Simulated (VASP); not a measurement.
# LaTlO2 (I4_1/amd) in VASP: relaxation of cell and atoms with PBEsol

Aim: the relaxation of cell and atoms of LaTlO2 with PBEsol.

All numbers are computed with VASP 6.6.1; they aren't measurements. Logs are shortened: lines on timing, memory, paths and dates and some standing lists are left out, and cuts for length are marked.

## (1) The cell of the first run

Symmetry: I4_1/amd, No. 141, tetragonal system. The conventional cell has a = 4.778 Å, b = 4.778 Å, c = 9.556 Å, α = 90.00°, β = 90.00°, γ = 90.00°. Within 3.2 Å of Tl (site symmetry -4m2) lie 6 O at 2.39 Å. Within 3.2 Å of O (site symmetry 2mm) lie 3 Tl at 2.39 Å and 3 La at 2.39 Å. La (site symmetry -4m2) has 6 O at 2.39 Å within 3.2 Å.

## (2) Relaxation of cell and atoms, PBEsol

INCAR reads:

```
PREC = Accurate ; ENCUT = 600
EDIFF = 1E-6 ; ISMEAR = -1
SIGMA = 0.03 ; LREAL = F
LASPH = T ; NELM = 60
ALGO = Normal ; ISIF = 3
LWAVE = F ; LCHARG = F
GGA = PS ; IBRION = 2
NSW = 100 ; EDIFFG = -0.01
```

KPOINTS reads:

```
Automatic mesh
0
Gamma
  6 6 6
```

POSCAR reads:

```
LaTlO2
1.0
   -2.3890960000      2.3890960000      4.7781920000
    2.3890960000     -2.3890960000      4.7781920000
    2.3890960000      2.3890960000     -4.7781920000
Tl O La
2 4 2
Direct
    0.7500000000      0.2500000000      0.5000000000
    0.0000000000      0.0000000000      0.0000000000
    0.5000000000      0.0000000000      0.5000000000
    0.7500000000      0.7500000000      0.0000000000
    0.0000000000      0.5000000000      0.5000000000
    0.2500000000      0.2500000000      0.0000000000
    0.2500000000      0.7500000000      0.5000000000
    0.5000000000      0.5000000000      0.0000000000
```

Potentials or basis: VASP PAW PBE potentials, release 64 (Tl_d, O, La).

Launch:

```console
$ cat potpaw_PBE.64/Tl_d/POTCAR potpaw_PBE.64/O/POTCAR potpaw_PBE.64/La/POTCAR > POTCAR
$ mpirun -np 1 vasp_std > vasp.out
```

OUTCAR:

```text
PREC = Accurate
   ENCUT = 600
   EDIFF = 1E-6
   ISMEAR = -1
   LREAL = F
   LASPH = T
   NELM = 60
   ISIF = 3
   GGA = PS
   IBRION = 2
   NSW = 100
   EDIFFG = -0.01

 ion  position               nearest neighbor table
   1  0.750  0.250  0.500-   3 2.39   4 2.39   5 2.39   6 2.39   4 2.39   6 2.39   8 3.38   8 3.38
                             2 3.38   2 3.38   8 3.38   7 3.38   7 3.38   2 3.38   7 3.38   8 3.38
   2  0.000  0.000  0.000-   3 2.39   4 2.39   5 2.39   6 2.39   5 2.39   3 2.39   1 3.38   1 3.38
                             7 3.38   7 3.38   7 3.38   8 3.38   8 3.38   1 3.38   8 3.38   7 3.38
   3  0.500  0.000  0.500-   1 2.39   2 2.39   7 2.39   8 2.39   8 2.39   2 2.39
   4  0.750  0.750  0.000-   1 2.39   2 2.39   7 2.39   8 2.39   1 2.39   7 2.39
   5  0.000  0.500  0.500-   1 2.39   2 2.39   7 2.39   8 2.39   2 2.39   8 2.39
   6  0.250  0.250  0.000-   1 2.39   2 2.39   7 2.39   8 2.39   7 2.39   1 2.39
   7  0.250  0.750  0.500-   3 2.39   4 2.39   5 2.39   6 2.39   6 2.39   4 2.39   2 3.38   2 3.38
                             8 3.38   8 3.38   8 3.38   1 3.38   1 3.38   2 3.38   1 3.38   8 3.38
   8  0.500  0.500  0.000-   3 2.39   4 2.39   5 2.39   6 2.39   3 2.39   5 2.39   7 3.38   7 3.38
                             1 3.38   1 3.38   7 3.38   2 3.38   2 3.38   1 3.38   2 3.38   7 3.38

  LATTYP: Found a body centered tetragonal cell.
 ALAT       =     4.7781920000
 C/A-ratio  =     2.0000000000

  Lattice vectors:

 A1 = (  -2.3890960000,   2.3890960000,   4.7781920000)
 A2 = (   2.3890960000,  -2.3890960000,   4.7781920000)
 A3 = (   2.3890960000,   2.3890960000,  -4.7781920000)

Analysis of symmetry for initial positions (statically):
=====================================================================
 Subroutine PRICEL returns:
 Original cell was already a primitive cell.

 Routine SETGRP: Setting up the symmetry group for a
 body centered tetragonal supercell.

 Subroutine GETGRP returns: Found 16 space group operations
 (whereof  8 operations were pure point group operations)
 out of a pool of 16 trial point group operations.

The static configuration has the point symmetry D_2d.
 The point group associated with its full space group is D_4h.

Analysis of symmetry for dynamics (positions and initial velocities):
=====================================================================
 Subroutine PRICEL returns:
 Original cell was already a primitive cell.

 Routine SETGRP: Setting up the symmetry group for a
 body centered tetragonal supercell.

 Subroutine GETGRP returns: Found 16 space group operations
 (whereof  8 operations were pure point group operations)
 out of a pool of 16 trial point group operations.

The dynamic configuration has the point symmetry D_2d.
 The point group associated with its full space group is D_4h.

 Subroutine INISYM returns: Found 16 space group operations
 (whereof  8 operations are pure point group operations),
 and found     1 'primitive' translations

----------------------------------------------------------------------------------------

                                     Primitive cell

  volume of cell :     109.0915

  direct lattice vectors                    reciprocal lattice vectors
    -2.389096000  2.389096000  4.778192000     0.000000000  0.209284181  0.104642091
     2.389096000 -2.389096000  4.778192000     0.209284181  0.000000000  0.104642091
     2.389096000  2.389096000 -4.778192000     0.209284181  0.209284181  0.000000000

  length of vectors
     5.852066147  5.852066147  5.852066147     0.233986828  0.233986828  0.295972527

  position of ions in fractional coordinates (direct lattice)
     0.750000000  0.250000000  0.500000000
     0.000000000  0.000000000  0.000000000
     0.500000000  0.000000000  0.500000000
     0.750000000  0.750000000  0.000000000
     0.000000000  0.500000000  0.500000000
     0.250000000  0.250000000  0.000000000
     0.250000000  0.750000000  0.500000000
     0.500000000  0.500000000  0.000000000

  ion indices of the primitive-cell ions
   primitive index   ion index
                 1           1
                 2           2
                 3           3
                 4           4
                 5           5
                 6           6
                 7           7
                 8           8

----------------------------------------------------------------------------------------

 KPOINTS: Automatic mesh

Automatic generation of k-mesh.
 Grid dimensions read from file:
 generate k-points for:    6    6    6

 Generating k-lattice:

  Cartesian coordinates                     Fractional coordinates (reciprocal lattice)
     0.000000000  0.034880697  0.017440348     0.166666667  0.000000000  0.000000000
     0.034880697  0.000000000  0.017440348     0.000000000  0.166666667  0.000000000
     0.034880697  0.034880697  0.000000000     0.000000000  0.000000000  0.166666667

  Length of vectors
     0.038997805  0.038997805  0.049328755

  Shift w.r.t. Gamma in fractional coordinates (k-lattice)
     0.000000000  0.000000000  0.000000000

 Subroutine IBZKPT returns following result:
 ===========================================

 Found     30 irreducible k-points:

 Following reciprocal coordinates:
            Coordinates               Weight
  0.000000  0.000000  0.000000      1.000000
  0.166667  0.000000  0.000000      8.000000
  0.333333  0.000000  0.000000      8.000000
  0.500000  0.000000  0.000000      4.000000
  0.166667  0.166667  0.000000      8.000000
  0.333333  0.166667  0.000000     16.000000
[... 16 lines left out ...]
 -0.333333 -0.333333  0.166667      8.000000
 -0.166667 -0.333333  0.166667      8.000000
 [... further k-points ...]
   k-points           NKPTS =     30   k-points in BZ     NKDIM =     30   number of bands    NBANDS=     43
   number of dos      NEDOS =    301   number of ions     NIONS =      8
   total plane-waves  NPLWV = 110592
   dimension x,y,z NGX =    48 NGY =   48 NGZ =   48
   dimension x,y,z NGXF=    96 NGYF=   96 NGZF=   96
   ions per type =               2   4   2
   NGX,Y,Z   is equivalent  to a cutoff of  13.64, 13.64, 13.64 a.u.
   NGXF,Y,Z  is equivalent  to a cutoff of  27.27, 27.27, 27.27 a.u.
 SYSTEM =  unknown system
   PREC   = accura    normal or accurate (medium, high low for compatibility)
   ISTART =      0    job   : 0-new  1-cont  2-samecut
   ICHARG =      2    charge: 1-file 2-atom 10-const
   ISPIN  =      1    spin polarized calculation?
   LNONCOLLINEAR =      F non collinear calculations
   LSORBIT =      F    spin-orbit coupling
   LASPH  =      T    aspherical Exc in radial PAW
   ENCUT  =  600.0 eV  44.10 Ry    6.64 a.u.  11.69 11.69 11.69*2*pi/ulx,y,z
   NELM   =     60;   NELMIN=  2; NELMDL= -5     # of ELM steps
   EDIFF  = 0.1E-05   stopping-criterion for ELM
   LREAL  =      F    real-space projection
   EDIFFG = -.1E-01   stopping-criterion for IOM
   NSW    =    100    number of steps for IOM
   IBRION =      2    ionic relax: 0-MD 1-quasi-New 2-CG
   NFREE  =      1    steps in history (QN), initial steepest desc. (CG)
   ISIF   =      3    stress and relaxation
   ISYM   =      2    0-nonsym 1-usesym 2-fastsym
   POTIM  = 0.5000    time-step for ionic-motion
   TEBEG  =    0.0;   TEEND  =   0.0 temperature during run
   PSTRESS=    0.0 pullay stress
   NELECT =      72.0000    total number of electrons
   NUPDOWN=      -1.0000    fix difference up-down
   EMIN   =  10.00;   EMAX   =-10.00  energy-range for DOS
   EFERMI =   0.00;   METHOD = LEGACY
   ISMEAR =    -1;   SIGMA  =   0.03  broadening in eV -4-tet -1-fermi 0-gaus
   EFERMI_NEDOS =   21; number of points for ismear=-14 and -15
   IALGO  =     38    algorithm
   IMIX   =      4    mixing-type and parameters
     AMIX     =   0.40;   BMIX     =  1.00
     AMIX_MAG =   1.60;   BMIX_MAG =  1.00
  volume/ion in A,a.u.               =      13.64        92.02
  Fermi-wavevector in a.u.,A,eV,Ry     =   1.425352  2.693524 27.641973  2.031628
  Thomas-Fermi vector in A             =   2.545745
   LORBIT       =      0    0 simple, 1 ext, 2 COOP (PROOUT), +10 PAW based schemes
   GGA     = PS    functional components
   LHFCALC =     F    Hartree Fock is set to
   AEXX    =    0.0000 exact exchange contribution
   IVDW    =     0    specifies the selected vdW correction
   LEPSILON=     F    determine dielectric tensor
   LRPA    =     F    only Hartree local field effects (RPA)
 conjugate gradient relaxation of ions
 non-spin polarized calculation
  energy-cutoff  :      600.00
  volume of cell :      109.09
 maximum number of plane-waves:      3672
   NGX = 23   NGY = 23   NGZ = 23

--------------------------------------- Ionic step        1  -------------------------------------------

 number of electron      72.0000007 magnetization

 Free energy of the ion-electron system (eV)
  ---------------------------------------------------
  ext. energy  EPLUGINS =         0.00000000
  ---------------------------------------------------
  free energy    TOTEN  =       -48.66804261 eV

  energy without entropy =      -48.65382116  energy(sigma->0) =      -48.66093188

 E-fermi :  11.7758     XC(G=0): -12.2713

 val. band max:       11.7754516657   @ k =   0.5000   0.5000   0.3333
 cond. band min:      11.7863841684   @ k =  -0.1667   0.3333   0.1667
 fundamental gap:      0.0109325027
 Fermi energy:        11.7757612459

 k-point     1 :       0.0000    0.0000    0.0000
  band No.  band energies     occupation
      1     -21.2360      2.00000
      2     -20.6678      2.00000
      3      -8.7686      2.00000
      4      -8.5913      2.00000
      5      -8.1979      2.00000
      6      -8.0525      2.00000
[... 2327 lines left out ...]
  FREE ENERGIE OF THE ION-ELECTRON SYSTEM (eV)
  ---------------------------------------------------
  free  energy   TOTEN  =       -52.6341730701 eV

  energy  without entropy=      -52.6337822477  energy(sigma->0) =      -52.63397766

[... ionic steps 4 to 19 ...]

--------------------------------------- Ionic step       20  -------------------------------------------

 number of electron      72.0000001 magnetization

------------------------ aborting loop because EDIFF is reached ----------------------------------------

  FORCE on cell =-STRESS in cart. coord.  units (eV):
  Direction    XX          YY          ZZ          XY          YZ          ZX
  --------------------------------------------------------------------------------------
  -------------------------------------------------------------------------------------
  Total        0.0070783      0.0070783      0.1557001      0.0000000     -0.0000000      0.0000000
  in kB        0.0772482      0.0772482      1.6992130      0.0000000     -0.0000000      0.0000000
  external PRESSURE =       0.6179031 kB  Pullay stress =       0.0000000 kB
[... 69 lines left out ...]
  energy  without entropy=      -54.2473585091  energy(sigma->0) =      -54.24735852

--------------------------------------- Ionic step       22  -------------------------------------------

 number of electron      72.0000000 magnetization

 Free energy of the ion-electron system (eV)
  ---------------------------------------------------
  ext. energy  EPLUGINS =         0.00000000
  ---------------------------------------------------
  free energy    TOTEN  =       -54.24746834 eV

  energy without entropy =      -54.24746833  energy(sigma->0) =      -54.24746834

 E-fermi :   7.5542     XC(G=0): -10.6039

 val. band max:        7.0908414358   @ k =   0.3333   0.3333   0.1667
 cond. band min:       7.9861876065   @ k =   0.0000   0.0000   0.0000
 fundamental gap:      0.8953461708
 Fermi energy:         7.5541889716

 k-point     1 :       0.0000    0.0000    0.0000
  band No.  band energies     occupation
      1     -24.8537      2.00000
      2     -24.6907      2.00000
      3     -11.7847      2.00000
      4     -10.9692      2.00000
      5     -10.5786      2.00000
      6     -10.4907      2.00000
[... 1130 lines left out ...]
  FREE ENERGIE OF THE ION-ELECTRON SYSTEM (eV)
  ---------------------------------------------------
  free  energy   TOTEN  =       -54.2474683448 eV

  energy  without entropy=      -54.2474683270  energy(sigma->0) =      -54.24746834

 reached required accuracy - stopping structural energy minimisation
```

Run time: 69 min. Hardware: 1 thread of Intel Xeon Platinum 8488C (Sapphire Rapids), shared host; peak memory 0.47 GiB.

Results:

- Free energy: -54.2475 eV
- Relaxed volume: 18.37 Å³/atom
- Relaxed cell: a = 6.787 Å, b = 6.787 Å, c = 6.787 Å, α = 136.37°, β = 136.37°, γ = 63.41°
- Space group after relaxing (to 0.1 Å): I4_1/amd (No. 141)
- Energy gained by relaxing: 697.4 meV/atom
- Ionic steps: 22
- Pressure after relaxing: 0.0 GPa
- Largest force after relaxing: 0.004 eV/Å
- Band gap on the k mesh: 0.90 eV (least direct gap 1.22 eV)

Forces in eV/Å, atoms in the order of the input:
```
Tl   0.000  0.000  0.000
Tl   0.000  0.000  0.000
O    0.000  0.000  0.004
O    0.000  0.000  0.004
O    0.000  0.000 -0.004
O    0.000  0.000 -0.004
La   0.000  0.000  0.000
La   0.000  0.000  0.000
```

The path:
| step | energy change (eV) | largest force (eV/Å) | pressure (GPa) | volume (Å³) |
| --- | --- | --- | --- | --- |
| 1 | 0.0000 | 1.6728 | 44.49 | 109.09 |
| 2 | -1.8963 | 1.7109 | -15.73 | 180.44 |
| 3 | -3.9661 | 1.9302 | -1.97 | 144.09 |
| 4 | -3.9677 | 1.9358 | -1.45 | 143.31 |
| 5 | -4.5795 | 1.5417 | -1.44 | 143.77 |
| 6 | -5.2967 | 0.1737 | 1.46 | 144.96 |
| 7 | -5.3019 | 0.0736 | 0.90 | 144.84 |
| 8 | -5.4503 | 0.2766 | -1.39 | 147.72 |
| 9 | -5.4842 | 0.4053 | -2.98 | 150.18 |
| 10 | -5.5500 | 0.3109 | -1.01 | 147.39 |
| 11 | -5.5571 | 0.2767 | -0.14 | 146.25 |
| 12 | -5.5712 | 0.1566 | 0.18 | 146.05 |
| 13 | -5.5746 | 0.0454 | 0.50 | 145.88 |
| 14 | -5.5746 | 0.0541 | 0.48 | 145.89 |
| 15 | -5.5764 | 0.0484 | -0.07 | 146.75 |
| 16 | -5.5764 | 0.0473 | -0.11 | 146.83 |
| 17 | -5.5772 | 0.0389 | -0.09 | 146.83 |
| 18 | -5.5788 | 0.0122 | -0.01 | 146.82 |
| 19 | -5.5788 | 0.0414 | 0.15 | 146.80 |
| 20 | -5.5794 | 0.0143 | 0.06 | 146.81 |
| 21 | -5.5793 | 0.0094 | -0.15 | 147.07 |
| 22 | -5.5794 | 0.0038 | -0.03 | 146.93 |

Final structure:
```cif
data_structure
_symmetry_space_group_name_H-M 'P 1'
_symmetry_Int_Tables_number 1
_cell_length_a 6.7869
_cell_length_b 6.7869
_cell_length_c 6.7869
_cell_angle_alpha 136.367
_cell_angle_beta 136.367
_cell_angle_gamma 63.413
_cell_volume 146.93
loop_
_atom_site_label
_atom_site_type_symbol
_atom_site_fract_x
_atom_site_fract_y
_atom_site_fract_z
_atom_site_occupancy
Tl1 Tl 0.75000 0.25000 0.50000 1
Tl2 Tl 0.00000 0.00000 0.00000 1
O1 O 0.45405 0.95405 0.50000 1
O2 O 0.70405 0.70405 0.00000 1
O3 O 0.04595 0.54595 0.50000 1
O4 O 0.29595 0.29595 0.00000 1
La1 La 0.25000 0.75000 0.50000 1
La2 La 0.50000 0.50000 0.00000 1
```

Levels at points of the mesh, in eV from the valence-band top:
```tsv
k point	band 34	band 35	band 36	band 37	band 38	band 39
(0.00, 0.00, 0.00)	-2.54	-2.43	-2.43	0.90	2.05	2.72
(0.50, 0.00, 0.00)	-2.35	-1.23	-1.10	1.05	1.85	2.16
(0.50, 0.50, 0.00)	-2.36	-0.02	-0.02	1.36	1.36	2.55
(0.50, 0.50, 0.50)	-2.36	-2.02	-2.02	2.47	2.47	2.53
```

Caveat: the volume moved by over 15 % at a fixed basis, so the end points are rough; the PAW data sets were made with another functional, which shifts forces and pressure a little; spin-orbit coupling is left out, which moves the levels of the heavy elements.
